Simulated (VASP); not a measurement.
The system is Cu.

```xyz
3
Lattice="4.0563 0.0000 0.0000 -2.0281 3.5128 0.0000 0.0000 0.0000 2.4865" Properties=species:S:1:pos:R:3 pbc="T T T"
Cu    0.0000    0.0000    0.0000
Cu    0.0000    2.3419    1.2432
Cu    2.0281    1.1709    1.2432
```

This isn't the form of Cu at room conditions, which is fcc.

* Program: VASP 6.6.1
* Task: relaxation of cell and atoms
* Functional: revPBE
* Potentials or basis: VASP PAW PBE potentials, release 64 (Cu)
* Cutoff: 600 eV
* k mesh: 9 × 9 × 13
* Occupations: fermi-dirac, width 0.1 eV
* Spin: no spin polarisation

At the start: pressure 8.9 GPa; volume 11.81 Å³/atom.

Where does the relaxation end?

Over 11 steps the energy falls by 22.1 meV/atom and the volume is 12.57 Å³/atom (+6.4 %); space group P6/mmm (No. 191, to 0.1 Å) before and after.

The path:
| step | energy change (eV) | largest force (eV/Å) | pressure (GPa) | volume (Å³) |
| --- | --- | --- | --- | --- |
| 1 | 0.0000 | 0.0000 | 8.85 | 35.43 |
| 2 | -0.0533 | 0.0000 | -3.93 | 38.88 |
| 3 | -0.0652 | 0.0000 | -0.27 | 37.76 |
| 4 | -0.0652 | 0.0000 | -0.07 | 37.71 |
| 5 | -0.0661 | 0.0000 | 0.13 | 37.65 |
| 6 | -0.0662 | 0.0000 | 0.31 | 37.63 |
| 7 | -0.0662 | 0.0000 | 0.43 | 37.63 |
| 8 | -0.0662 | 0.0000 | 0.16 | 37.64 |
| 9 | -0.0662 | 0.0000 | 0.23 | 37.64 |
| 10 | -0.0662 | 0.0000 | 0.16 | 37.64 |
| 11 | -0.0663 | 0.0000 | 0.03 | 37.71 |

Final structure:
```yaml
crystal:
  lattice:
    - [4.16964, 0.00000, 0.00000]
    - [-2.08482, 3.61101, 0.00000]
    - [0.00000, 0.00000, 2.50423]
  atoms:
    - { symbol: Cu, position: [0.00000, 0.00000, 0.00000] }
    - { symbol: Cu, position: [0.33333, 0.66667, 0.50000] }
    - { symbol: Cu, position: [0.66667, 0.33333, 0.50000] }
```

Caveat: the PAW data sets were made with another functional, which shifts forces and pressure a little.

The revPBE cell relaxation behind this (3 atoms in its input) took 3.7 min (wall time) on one MPI rank of AMD EPYC 9R14 (Zen 4). Command: `mpirun -np 1 vasp_std > vasp.out`. The host was shared, so the time is rough.
